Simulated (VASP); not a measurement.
Crystal: AcSe.

```xyz
4
Lattice="4.1786 0.0000 0.0000 -2.0893 3.6188 0.0000 0.0000 0.0000 8.4756" Properties=species:S:1:pos:R:3 pbc="T T T"
Ac    0.0000    0.0000    0.0000
Ac    0.0000    0.0000    4.2378
Se    0.0000    2.4125    2.1189
Se    2.0893    1.2063    6.3567
```

- Program: VASP 6.6.1
- Task: relaxation of shape and atoms at fixed volume
- Functional: PBE
- Potentials or basis: VASP PAW PBE potentials, release 64 (Ac, Se)
- Cutoff: 600 eV
- k mesh: 10 × 10 × 4
- Occupations: gaussian, width 0.05 eV
- Spin: no spin polarisation

At the start: pressure 0.1 GPa; volume 32.04 Å³/atom.

Question: How do energy, volume and symmetry change on relaxing?

Answer: Over 5 steps the energy falls by 9.3 meV/atom; space group P6_3/mmc (No. 194, to 0.1 Å) before and after.

The path:
```
step  energy change (eV)  largest force (eV/Å)  pressure (GPa)  volume (Å³)
   1              0.0000                0.0000            0.09       128.16
   2             -0.0100                0.0000            0.16       128.16
   3             -0.0343                0.0000            0.37       128.16
   4              0.0173                0.0000            1.03       128.16
   5             -0.0372                0.0000            0.46       128.16
```

Final structure:
```cif
data_structure
_symmetry_space_group_name_H-M 'P 1'
_symmetry_Int_Tables_number 1
_cell_length_a 4.2823
_cell_length_b 4.2823
_cell_length_c 8.0703
_cell_angle_alpha 90.000
_cell_angle_beta 90.000
_cell_angle_gamma 120.000
_cell_volume 128.16
loop_
_atom_site_label
_atom_site_type_symbol
_atom_site_fract_x
_atom_site_fract_y
_atom_site_fract_z
_atom_site_occupancy
Ac1 Ac 0.00000 0.00000 0.00000 1
Ac2 Ac 0.00000 0.00000 0.50000 1
Se1 Se 0.33333 0.66667 0.25000 1
Se2 Se 0.66667 0.33333 0.75000 1
```

The PBE cell relaxation behind this (4 atoms in its input) took 10 min of wall time on one MPI rank of Intel Xeon Platinum 8259CL (Skylake/Cascade Lake). Command: `mpirun -np 1 vasp_std > vasp.out`. The host was shared with other jobs, which can slow a run.
